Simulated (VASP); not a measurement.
# Si5C3 (I4/mcm) in VASP: single point with PBE

Aim: the single point of Si5C3 with PBE.

Everything below comes from runs of VASP 6.6.1. Logs are shortened: lines on timing, memory, paths and dates and some standing lists are left out, and cuts for length are marked.

## (1) The cell of the first run

It takes space group I4/mcm (No. 140, tetragonal). Conventional cell: a = 6.021 Å, b = 6.021 Å, c = 10.075 Å, α = 90.00°, β = 90.00°, γ = 90.00°. Si (site symmetry 4/m) has 6 C at 2.13 to 2.52 Å and 8 Si at 2.85 Å within 2.9 Å. Si (site symmetry m) has 3 C at 1.82 to 2.47 Å and 4 Si at 2.44 to 2.49 Å within 2.5 Å. C (site symmetry m2m) has 4 Si at 1.82 to 2.13 Å within 2.4 Å. Within 3.4 Å of C (site symmetry 422) lie 10 Si at 2.47 to 2.52 Å and 8 C at 3.30 Å.

## (2) Single point, PBE

Input file INCAR:

```
PREC = Accurate ; ENCUT = 600
EDIFF = 1E-6 ; ISMEAR = 0
SIGMA = 0.2 ; LREAL = F
LASPH = T ; NELM = 120
ALGO = Normal ; ISIF = 2
LWAVE = F ; LCHARG = F
GGA = PE ; NBANDS = 46
GGA_COMPAT = F
```

Input file KPOINTS:

```
regular mesh
0
Gamma
  4 4 4
```

Input file POSCAR:

```
Si5C3
1.0
   -3.0104011291      3.0104011291      5.0375810392
    3.0104011291     -3.0104011291      5.0375810392
    3.0104011291      3.0104011291     -5.0375810392
Si C
10 6
Direct
    0.5000000000      0.5000000000      0.0000000000
    0.0000000000      0.0000000000      0.0000000000
    0.5204243575      1.0204243575      0.2112583981
    0.8091659595      0.3091659595      0.7887416019
    0.4795756425     -0.0204243575      0.7887416019
   -0.0204243575      0.1908340405      0.5000000000
    0.3091659595      0.5204243575      0.5000000000
    0.6908340405      0.4795756425      0.5000000000
    1.0204243575      0.8091659595      0.5000000000
    0.1908340405      0.6908340405      0.2112583981
    0.7323951222      0.2323951222     -0.0352097555
    0.2676048778      0.7676048778      1.0352097555
    0.2323951222      0.2676048778      0.5000000000
    0.7676048778      0.7323951222      0.5000000000
    0.7500000000      0.7500000000      0.0000000000
    0.2500000000      0.2500000000      0.0000000000
```

Potentials or basis: VASP PAW PBE potentials, release 64 (Si, C).

Started as:

```console
$ cat potpaw_PBE.64/Si/POTCAR potpaw_PBE.64/C/POTCAR > POTCAR
$ mpirun -np 1 vasp_std > vasp.out
```

OUTCAR:

```text
PREC = Accurate
   ENCUT = 600
   EDIFF = 1E-6
   ISMEAR = 0
   LREAL = F
   LASPH = T
   NELM = 120
   ISIF = 2
   GGA = PE

 ion  position               nearest neighbor table
   1  0.500  0.500  0.000-  11 2.13  12 2.13  14 2.13  13 2.13  16 2.52  15 2.52   3 2.85   5 2.85
                             7 2.85   8 2.85   9 2.85   6 2.85  10 2.85   4 2.85
   2  0.000  0.000  0.000-  11 2.13  12 2.13  13 2.13  14 2.13  16 2.52  15 2.52   3 2.85   5 2.85
                             9 2.85   6 2.85   8 2.85   7 2.85  10 2.85   4 2.85
   3  0.520  0.020  0.211-  12 1.82   8 2.44   6 2.44   4 2.46  15 2.47  16 2.47   5 2.49   1 2.85
                             2 2.85
   4  0.809  0.309  0.789-  11 1.82   8 2.44   6 2.44   3 2.46  16 2.47  15 2.47  10 2.49   2 2.85
                             1 2.85
   5  0.480  0.980  0.789-  11 1.82   9 2.44   7 2.44  10 2.46  16 2.47  15 2.47   3 2.49   1 2.85
                             2 2.85
   6  0.980  0.191  0.500-  13 1.82   4 2.44   3 2.44   8 2.46  16 2.47  15 2.47   9 2.49   2 2.85
                             1 2.85
   7  0.309  0.520  0.500-  13 1.82  10 2.44   5 2.44   9 2.46  15 2.47  16 2.47   8 2.49   1 2.85
                             2 2.85
   8  0.691  0.480  0.500-  14 1.82   4 2.44   3 2.44   6 2.46  15 2.47  16 2.47   7 2.49   1 2.85
                             2 2.85
   9  0.020  0.809  0.500-  14 1.82  10 2.44   5 2.44   7 2.46  16 2.47  15 2.47   6 2.49   2 2.85
                             1 2.85
  10  0.191  0.691  0.211-  12 1.82   9 2.44   7 2.44   5 2.46  15 2.47  16 2.47   4 2.49   1 2.85
                             2 2.85
  11  0.732  0.232  0.965-   5 1.82   4 1.82   1 2.13   2 2.13
  12  0.268  0.768  0.035-   3 1.82  10 1.82   1 2.13   2 2.13
  13  0.232  0.268  0.500-   6 1.82   7 1.82   1 2.13   2 2.13
  14  0.768  0.732  0.500-   8 1.82   9 1.82   2 2.13   1 2.13
  15  0.750  0.750  0.000-   4 2.47  10 2.47   9 2.47   6 2.47   7 2.47   8 2.47   5 2.47   3 2.47
                             1 2.52   2 2.52
  16  0.250  0.250  0.000-   4 2.47  10 2.47   8 2.47   7 2.47   6 2.47   9 2.47   5 2.47   3 2.47
                             1 2.52   2 2.52

  LATTYP: Found a body centered tetragonal cell.
 ALAT       =     6.0208022582
 C/A-ratio  =     1.6733919578

  Lattice vectors:

 A1 = (  -3.0104011291,   3.0104011291,   5.0375810392)
 A2 = (   3.0104011291,  -3.0104011291,   5.0375810392)
 A3 = (   3.0104011291,   3.0104011291,  -5.0375810392)

Analysis of symmetry for initial positions (statically):
=====================================================================
 Subroutine PRICEL returns:
 Original cell was already a primitive cell.

 Routine SETGRP: Setting up the symmetry group for a
 body centered tetragonal supercell.

 Subroutine GETGRP returns: Found 16 space group operations
 (whereof  8 operations were pure point group operations)
 out of a pool of 16 trial point group operations.

The static configuration has the point symmetry C_4h.
 The point group associated with its full space group is D_4h.

Analysis of symmetry for dynamics (positions and initial velocities):
=====================================================================
 Subroutine PRICEL returns:
 Original cell was already a primitive cell.

 Routine SETGRP: Setting up the symmetry group for a
 body centered tetragonal supercell.

 Subroutine GETGRP returns: Found 16 space group operations
 (whereof  8 operations were pure point group operations)
 out of a pool of 16 trial point group operations.

The dynamic configuration has the point symmetry C_4h.
 The point group associated with its full space group is D_4h.

 Subroutine INISYM returns: Found 16 space group operations
 (whereof  8 operations are pure point group operations),
 and found     1 'primitive' translations

----------------------------------------------------------------------------------------

                                     Primitive cell

  volume of cell :     182.6126

  direct lattice vectors                    reciprocal lattice vectors
    -3.010401129  3.010401129  5.037581039     0.000000000  0.166090823  0.099253986
     3.010401129 -3.010401129  5.037581039     0.166090823  0.000000000  0.099253986
     3.010401129  3.010401129 -5.037581039     0.166090823  0.166090823  0.000000000

  length of vectors
     6.595623749  6.595623749  6.595623749     0.193487765  0.193487765  0.234887894

  position of ions in fractional coordinates (direct lattice)
     0.500000000  0.500000000  0.000000000
     0.000000000  0.000000000  0.000000000
     0.520424357  0.020424357  0.211258398
     0.809165959  0.309165959  0.788741602
     0.479575643  0.979575643  0.788741602
     0.979575643  0.190834041  0.500000000
[... 8 lines left out ...]
     0.750000000  0.750000000  0.000000000
     0.250000000  0.250000000  0.000000000

  ion indices of the primitive-cell ions
   primitive index   ion index
                 1           1
                 2           2
                 3           3
                 4           4
                 5           5
                 6           6
[... 8 lines left out ...]
                15          15
                16          16

----------------------------------------------------------------------------------------

 KPOINTS: regular mesh

Automatic generation of k-mesh.
 Grid dimensions read from file:
 generate k-points for:    4    4    4

 Generating k-lattice:

  Cartesian coordinates                     Fractional coordinates (reciprocal lattice)
     0.000000000  0.041522706  0.024813497     0.250000000  0.000000000  0.000000000
     0.041522706  0.000000000  0.024813497     0.000000000  0.250000000  0.000000000
     0.041522706  0.041522706  0.000000000     0.000000000  0.000000000  0.250000000

  Length of vectors
     0.048371941  0.048371941  0.058721973

  Shift w.r.t. Gamma in fractional coordinates (k-lattice)
     0.000000000  0.000000000  0.000000000

 Subroutine IBZKPT returns following result:
 ===========================================

 Found     13 irreducible k-points:

 Following reciprocal coordinates:
            Coordinates               Weight
  0.000000  0.000000  0.000000      1.000000
  0.250000  0.000000  0.000000      8.000000
  0.500000  0.000000  0.000000      4.000000
  0.250000  0.250000  0.000000      8.000000
  0.500000  0.250000  0.000000     16.000000
 -0.250000  0.250000  0.000000      4.000000
  0.500000  0.500000  0.000000      2.000000
  0.250000  0.250000  0.250000      2.000000
 -0.250000  0.250000  0.250000      4.000000
  0.500000  0.500000  0.250000      4.000000
 -0.250000  0.500000  0.250000      8.000000
 -0.250000 -0.250000  0.250000      2.000000
  0.500000  0.500000  0.500000      1.000000
   k-points           NKPTS =     13   k-points in BZ     NKDIM =     13   number of bands    NBANDS=     46
   number of dos      NEDOS =    301   number of ions     NIONS =     16
   total plane-waves  NPLWV = 157464
   dimension x,y,z NGX =    54 NGY =   54 NGZ =   54
   dimension x,y,z NGXF=   108 NGYF=  108 NGZF=  108
   ions per type =              10   6
   NGX,Y,Z   is equivalent  to a cutoff of  13.61, 13.61, 13.61 a.u.
   NGXF,Y,Z  is equivalent  to a cutoff of  27.22, 27.22, 27.22 a.u.
 SYSTEM =  unknown system
   PREC   = accura    normal or accurate (medium, high low for compatibility)
   ISTART =      0    job   : 0-new  1-cont  2-samecut
   ICHARG =      2    charge: 1-file 2-atom 10-const
   ISPIN  =      1    spin polarized calculation?
   LNONCOLLINEAR =      F non collinear calculations
   LSORBIT =      F    spin-orbit coupling
   LASPH  =      T    aspherical Exc in radial PAW
   ENCUT  =  600.0 eV  44.10 Ry    6.64 a.u.  13.17 13.17 13.17*2*pi/ulx,y,z
   NELM   =    120;   NELMIN=  2; NELMDL= -5     # of ELM steps
   EDIFF  = 0.1E-05   stopping-criterion for ELM
   LREAL  =      F    real-space projection
[... 7 lines left out ...]
   TEBEG  =    0.0;   TEEND  =   0.0 temperature during run
   PSTRESS=    0.0 pullay stress
   NELECT =      64.0000    total number of electrons
   NUPDOWN=      -1.0000    fix difference up-down
   EMIN   =  10.00;   EMAX   =-10.00  energy-range for DOS
   EFERMI =   0.00;   METHOD = LEGACY
   ISMEAR =     0;   SIGMA  =   0.20  broadening in eV -4-tet -1-fermi 0-gaus
   EFERMI_NEDOS =   21; number of points for ismear=-14 and -15
   IALGO  =     38    algorithm
   IMIX   =      4    mixing-type and parameters
     AMIX     =   0.40;   BMIX     =  1.00
     AMIX_MAG =   1.60;   BMIX_MAG =  1.00
  volume/ion in A,a.u.               =      11.41        77.02
  Fermi-wavevector in a.u.,A,eV,Ry     =   1.154227  2.181173 18.126225  1.332240
  Thomas-Fermi vector in A             =   2.290865
   LORBIT       =      0    0 simple, 1 ext, 2 COOP (PROOUT), +10 PAW based schemes
   GGA     = PE    functional components
   LHFCALC =     F    Hartree Fock is set to
   AEXX    =    0.0000 exact exchange contribution
   IVDW    =     0    specifies the selected vdW correction
   LEPSILON=     F    determine dielectric tensor
   LRPA    =     F    only Hartree local field effects (RPA)
 non-spin polarized calculation
 Gauss-broadening in eV      SIGMA  =   0.20
  energy-cutoff  :      600.00
  volume of cell :      182.61
 maximum number of plane-waves:      6113
 NGX is ok and might be reduce to    54

 number of electron      63.9999999 magnetization

 Free energy of the ion-electron system (eV)
  ---------------------------------------------------
  ext. energy  EPLUGINS =         0.00000000
  ---------------------------------------------------
  free energy    TOTEN  =       -91.54104326 eV

  energy without entropy =      -91.46786745  energy(sigma->0) =      -91.50445535

 E-fermi :   9.6641     XC(G=0): -11.4517

 val. band max:        9.5705035474   @ k =   0.2500   0.0000   0.0000
 cond. band min:       9.6863574409   @ k =   0.5000   0.2500   0.0000
 fundamental gap:      0.1158538935
 Fermi energy:         9.6641019763

 k-point     1 :       0.0000    0.0000    0.0000
  band No.  band energies     occupation
      1      -6.4892      2.00000
      2      -3.2251      2.00000
      3      -3.2251      2.00000
      4      -2.3251      2.00000
      5      -2.1995      2.00000
      6      -2.1246      2.00000
[... 36 lines left out ...]
     43      12.7324      0.00000
     44      13.0852      0.00000

 k-point     2 :       0.2500    0.0000    0.0000
  band No.  band energies     occupation
      1      -6.1913      2.00000
      2      -4.0286      2.00000
      3      -3.1663      2.00000
      4      -2.7086      2.00000
      5      -2.6312      2.00000
      6      -2.4364      2.00000
[... 36 lines left out ...]
     43      12.6108      0.00000
     44      12.8894      0.00000

 k-point     3 :       0.5000    0.0000    0.0000
  band No.  band energies     occupation
      1      -5.3218      2.00000
      2      -5.3218      2.00000
      3      -2.9498      2.00000
      4      -2.9498      2.00000
      5      -2.8386      2.00000
      6      -2.8386      2.00000
[... 36 lines left out ...]
     43      13.6726      0.00000
     44      13.6726      0.00000

 k-point     4 :       0.2500    0.2500    0.0000
  band No.  band energies     occupation
      1      -5.7427      2.00000
      2      -4.3179      2.00000
      3      -3.9210      2.00000
      4      -3.2664      2.00000
      5      -2.8135      2.00000
      6      -2.1893      2.00000
[... 365 lines left out ...]
     43      13.2473      0.00000
     44      13.8463      0.00000

 k-point    12 :      -0.2500   -0.2500    0.2500
  band No.  band energies     occupation
      1      -6.1715      2.00000
      2      -3.6699      2.00000
      3      -3.4733      2.00000
      4      -3.4733      2.00000
      5      -2.7083      2.00000
      6      -2.3151      2.00000
[... 36 lines left out ...]
     43      13.1361      0.00000
     44      13.1361      0.00000

 k-point    13 :       0.5000    0.5000    0.5000
  band No.  band energies     occupation
      1      -5.4001      2.00000
      2      -4.9990      2.00000
      3      -3.6601      2.00000
      4      -3.6601      2.00000
      5      -2.9876      2.00000
      6      -2.4590      2.00000
[... 36 lines left out ...]
     43      13.3200      0.00000
     44      14.1398      0.00000
 [bands above 44 left out]

------------------------ aborting loop because EDIFF is reached ----------------------------------------

  FORCE on cell =-STRESS in cart. coord.  units (eV):
  Direction    XX          YY          ZZ          XY          YZ          ZX
  --------------------------------------------------------------------------------------
  -------------------------------------------------------------------------------------
  Total       -0.1404861     -0.1404861     -0.0264764      0.0000000      0.0000000      0.0000000
  in kB       -1.2325746     -1.2325746     -0.2322942      0.0000000      0.0000000      0.0000000
  external PRESSURE =      -0.8991478 kB  Pullay stress =       0.0000000 kB

 VOLUME and BASIS-vectors are now :
 -----------------------------------------------------------------------------
  energy-cutoff  :      600.00
  volume of cell :      182.61
      direct lattice vectors                 reciprocal lattice vectors
    -3.010401129  3.010401129  5.037581039     0.000000000  0.166090823  0.099253986
     3.010401129 -3.010401129  5.037581039     0.166090823  0.000000000  0.099253986
     3.010401129  3.010401129 -5.037581039     0.166090823  0.166090823  0.000000000

 POSITION                                       TOTAL-FORCE (eV/Angst)
 -----------------------------------------------------------------------------------
      0.00000      0.00000      5.03758        -0.000000      0.000000      0.000000
      0.00000      0.00000      0.00000        -0.000000      0.000000      0.000000
     -0.86923      2.14117      1.66034        -0.005737     -0.005737     -0.011534
      0.86923      3.87963      1.66034         0.005737      0.005737     -0.011534
      3.87963      0.86923      3.37724         0.005737      0.005737      0.011534
     -0.86923      3.87963      3.37724        -0.005737      0.005737      0.011534
[... 8 lines left out ...]
      0.00000      0.00000      7.55637        -0.000000      0.000000      0.000000
      0.00000      0.00000      2.51879        -0.000000      0.000000      0.000000
 -----------------------------------------------------------------------------------
    total drift:                               -0.000000     -0.000000      0.000000

  FREE ENERGIE OF THE ION-ELECTRON SYSTEM (eV)
  ---------------------------------------------------
  free  energy   TOTEN  =       -91.5410432574 eV

  energy  without entropy=      -91.4678674480  energy(sigma->0) =      -91.50445535
```

Run time: 3.4 min. Hardware: 1 thread of Intel Xeon 8481C, shared host; peak memory 0.43 GiB.

Results:

| Item | Value |
| --- | --- |
| Free energy | -91.5410 eV |
| Pressure | -0.1 GPa |
| Largest force | 0.014 eV/Å |
| Band gap on the k mesh | zero (bands 32 and 33 overlap by 1.12 eV) |

Forces on the atoms (eV/Å):
```
Si   0.000  0.000  0.000
Si   0.000  0.000  0.000
Si  -0.006 -0.006 -0.012
Si   0.006  0.006 -0.012
Si   0.006  0.006  0.012
Si  -0.006  0.006  0.012
Si  -0.006  0.006 -0.012
Si   0.006 -0.006  0.012
Si   0.006 -0.006 -0.012
Si  -0.006 -0.006  0.012
C    0.000  0.000  0.000
C    0.000  0.000  0.000
C    0.000  0.000  0.000
C    0.000  0.000  0.000
C    0.000  0.000  0.000
C    0.000  0.000  0.000
```

The gap in the log of VASP goes by the Fermi energy; the results here count the filled bands.